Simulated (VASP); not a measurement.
# Si48C47 (a cell with a defect) in VASP: further runs, part 2 of 2

VASP 6.6.1.

### 3 Single point, PBEsol

Input file INCAR:

```
SYSTEM = Si48C47
ALGO = Normal
EDIFF = 1E-6
ENCUT = 520
GGA = PS
GGA_COMPAT = .False.
ISIF = 2
ISMEAR = -1
LASPH = .True.
LCHARG = .False.
LREAL = Auto
LWAVE = .False.
NBANDS = 243
NELECT = 382.0
NELM = 120
PREC = Accurate
SIGMA = 0.05
```

Input file KPOINTS:

```
k-points
0
Gamma
  1 1 1
  0 0 0
```

Input file POSCAR:

```
Si48C47
1.0
    9.2342040000      0.0000000000      0.0000000000
    0.0000000000     10.6627400000      0.0000000000
    0.0000000000      0.0000000000     10.0759470000
Si C
48 47
Direct
    0.0000540000      0.9982440000      0.4992360000
    0.3360030000      0.0060650000      0.4974150000
    0.1682360000      0.2494900000      0.4977710000
    0.0008420000      0.5003170000      0.5008380000
    0.6640720000      0.0062630000      0.4974180000
    0.5005270000      0.3043340000      0.4852800000
    0.3350020000      0.4847980000      0.5065810000
    0.1696500000      0.7469390000      0.5003410000
    0.8321260000      0.2497450000      0.4980840000
    0.6657450000      0.4842260000      0.5071790000
    0.5002260000      0.7464870000      0.4999850000
    0.8308020000      0.7469510000      0.5003080000
    0.9999600000      0.1657320000      0.2506660000
    0.3342420000      0.1662570000      0.2500010000
    0.1666770000      0.4154640000      0.2520840000
    0.0000320000      0.6652420000      0.2511290000
    0.6656440000      0.1664870000      0.2499860000
    0.4999410000      0.4050420000      0.2543000000
    0.3345230000      0.6620470000      0.2519950000
    0.1676040000      0.9154330000      0.2504580000
    0.8332860000      0.4156710000      0.2524780000
    0.6655600000      0.6620600000      0.2521180000
    0.5000070000      0.9155080000      0.2499720000
    0.8323690000      0.9155450000      0.2504070000
    0.1671740000      0.0846970000      0.7486530000
    0.0001150000      0.3340610000      0.7493040000
    0.5000660000      0.0891900000      0.7434490000
    0.3343990000      0.3346830000      0.7498910000
    0.1661820000      0.5846560000      0.7528820000
    0.0001320000      0.8341460000      0.7499250000
    0.8329640000      0.0847110000      0.7487420000
    0.6658440000      0.3346960000      0.7501340000
    0.5002230000      0.5830180000      0.7518960000
    0.3340180000      0.8348940000      0.7491390000
    0.8342160000      0.5847310000      0.7530270000
    0.6661340000      0.8349580000      0.7491430000
    0.0000620000      0.9997930000      0.9999210000
    0.3342270000      0.0001030000      0.9984740000
    0.1666000000      0.2500890000      0.0000610000
    0.0000230000      0.4998800000      0.0019410000
    0.6657820000      0.0001760000      0.9985240000
    0.4999850000      0.2481640000      0.9961660000
    0.3334190000      0.4985040000      0.0019040000
    0.1669800000      0.7494310000      0.0014990000
    0.8334210000      0.2501030000      0.0002110000
    0.6666590000      0.4984980000      0.0019940000
    0.5000380000      0.7490750000      0.0008840000
    0.8331590000      0.7494770000      0.0015110000
    0.0000640000      0.9985400000      0.1874190000
    0.3334600000      0.9985950000      0.1860740000
    0.1661810000      0.2490370000      0.1866980000
    0.9999180000      0.4987860000      0.1884770000
    0.6666450000      0.9987540000      0.1861630000
    0.5000200000      0.2432450000      0.1786040000
    0.3337620000      0.4967530000      0.1883230000
    0.1676620000      0.7482800000      0.1890090000
    0.8338630000      0.2491650000      0.1868950000
    0.6663090000      0.4967310000      0.1885140000
    0.5001030000      0.7480320000      0.1883900000
    0.8325340000      0.7483560000      0.1890760000
    0.0000070000      0.0004400000      0.6872320000
    0.3336590000      0.0018040000      0.6853480000
    0.1668540000      0.2509660000      0.6865640000
    0.0002620000      0.5014820000      0.6889010000
    0.6664080000      0.0018820000      0.6853520000
    0.5001040000      0.2567320000      0.6839690000
    0.3302380000      0.5026300000      0.6944910000
    0.1668500000      0.7509080000      0.6881020000
    0.8331940000      0.2509660000      0.6867930000
    0.6701450000      0.5027050000      0.6948010000
    0.5000390000      0.7501420000      0.6878700000
    0.8332580000      0.7510080000      0.6880330000
    0.9999640000      0.1645480000      0.4384870000
    0.3363630000      0.1731360000      0.4351730000
    0.1613450000      0.4160670000      0.4384250000
    0.0003970000      0.6671070000      0.4390330000
    0.6635270000      0.1737170000      0.4352970000
    0.3362480000      0.6584810000      0.4398530000
    0.1692490000      0.9156860000      0.4383850000
    0.8393910000      0.4165720000      0.4393170000
    0.6641560000      0.6583530000      0.4400340000
    0.5000610000      0.9155660000      0.4378070000
    0.8307500000      0.9158830000      0.4382930000
    0.1665710000      0.0830810000      0.9372550000
    0.9999980000      0.3335040000      0.9376440000
    0.4999850000      0.0822020000      0.9325650000
    0.3325450000      0.3326390000      0.9380410000
    0.1658640000      0.5836200000      0.9406500000
    0.0000810000      0.8329890000      0.9386440000
    0.8335080000      0.0830960000      0.9373670000
    0.6675430000      0.3326610000      0.9382330000
    0.5000700000      0.5826930000      0.9400710000
    0.3334090000      0.8328760000      0.9377780000
    0.8342250000      0.5836460000      0.9406060000
    0.6667090000      0.8329620000      0.9378260000
```

Potentials or basis: VASP PAW PBE potentials, release 64 (Si, C).

Launch:

```console
$ cat potpaw_PBE.64/Si/POTCAR potpaw_PBE.64/C/POTCAR > POTCAR
$ mpirun -np 1 vasp_gam > vasp.out
```

Run time: 4.7 min. Hardware: 1 thread of Oxide Virtual Turin-like, shared host; peak memory 0.81 GiB.

It converged, with:

| Item | Value |
| --- | --- |
| Free energy | -726.3067 eV |
| Largest force | 0.376 eV/Å |

Forces on the atoms (eV/Å):
```
Si  -0.006 -0.024  0.113
Si  -0.037 -0.070  0.076
Si  -0.011 -0.149  0.110
Si  -0.069 -0.101  0.027
Si   0.028 -0.063  0.072
Si  -0.006 -0.257  0.275
Si  -0.276 -0.023  0.158
Si   0.018 -0.144  0.118
Si  -0.019 -0.150  0.087
Si   0.241  0.070  0.115
Si   0.002 -0.039  0.093
Si  -0.024 -0.155  0.114
Si   0.008  0.037 -0.157
Si  -0.014  0.024 -0.132
Si  -0.021  0.035 -0.098
Si   0.017  0.035 -0.132
Si   0.043  0.012 -0.113
Si   0.017  0.041 -0.275
Si  -0.018  0.036 -0.145
Si   0.010  0.021 -0.112
Si   0.041  0.004 -0.063
Si   0.035  0.028 -0.140
Si   0.012  0.034 -0.113
Si   0.015  0.015 -0.106
Si  -0.002 -0.046 -0.119
Si  -0.004 -0.038 -0.086
Si  -0.008 -0.106 -0.009
Si   0.015 -0.072 -0.155
Si  -0.018 -0.022 -0.069
Si  -0.014 -0.057 -0.108
Si  -0.010 -0.050 -0.115
Si  -0.041 -0.069 -0.164
Si  -0.020  0.013 -0.054
Si   0.009 -0.062 -0.099
Si   0.025 -0.017 -0.113
Si  -0.019 -0.063 -0.104
Si  -0.002  0.061  0.045
Si   0.025  0.053  0.013
Si  -0.032  0.027  0.042
Si   0.000  0.110 -0.058
Si  -0.019  0.053  0.016
Si   0.004  0.133 -0.017
Si   0.052  0.095  0.052
Si   0.010  0.044  0.066
Si   0.043  0.031  0.043
Si  -0.046  0.102  0.063
Si   0.009  0.072  0.032
Si  -0.013  0.043  0.071
C   -0.007 -0.025 -0.015
C    0.002 -0.017  0.007
C   -0.022 -0.014 -0.003
C    0.009  0.010  0.066
C   -0.029 -0.019  0.000
C   -0.022  0.047  0.030
C    0.011  0.004  0.025
C   -0.014 -0.038 -0.019
C    0.012 -0.014 -0.009
C   -0.035  0.021  0.013
C   -0.007 -0.035 -0.025
C   -0.009 -0.045 -0.024
C    0.012  0.054 -0.024
C    0.015  0.074 -0.019
C    0.009  0.030 -0.028
C   -0.003  0.064 -0.040
C   -0.001  0.069 -0.017
C    0.007  0.159  0.015
C    0.072  0.070 -0.073
C   -0.012  0.057 -0.072
C    0.021  0.034 -0.032
C   -0.068  0.051 -0.067
C    0.013  0.004 -0.029
C    0.041  0.043 -0.051
C    0.012  0.105  0.091
C   -0.064  0.173  0.079
C   -0.007  0.180  0.010
C   -0.026  0.148  0.113
C    0.084  0.126  0.084
C    0.009  0.093  0.050
C    0.150  0.171  0.001
C    0.062  0.132 -0.101
C   -0.019  0.071  0.049
C    0.006  0.133  0.046
C   -0.129  0.144  0.013
C    0.004 -0.107  0.089
C    0.003 -0.082  0.088
C    0.006 -0.210  0.015
C    0.035 -0.104  0.115
C   -0.031 -0.170  0.083
C   -0.001 -0.092  0.072
C   -0.008 -0.107  0.086
C   -0.044 -0.114  0.113
C   -0.002 -0.167  0.053
C   -0.002 -0.091  0.098
C    0.040 -0.167  0.105
C   -0.001 -0.100  0.094
```

Levels at points of the mesh, in eV from the Fermi level:
```
           k point  band 189  band 190  band 191  band 192  band 193  band 194
(0.00, 0.00, 0.00)     -1.91     -0.72     -0.26      0.26      0.39      0.73
```

Caveat: the k points lie up to 0.68 Å⁻¹ apart; the cell carries a net charge on a neutralising background, which shifts energy and pressure; the cell is charged against a uniform background, so pressure and absolute levels hang on convention; the PAW data sets were made with another functional, which shifts forces and pressure a little.
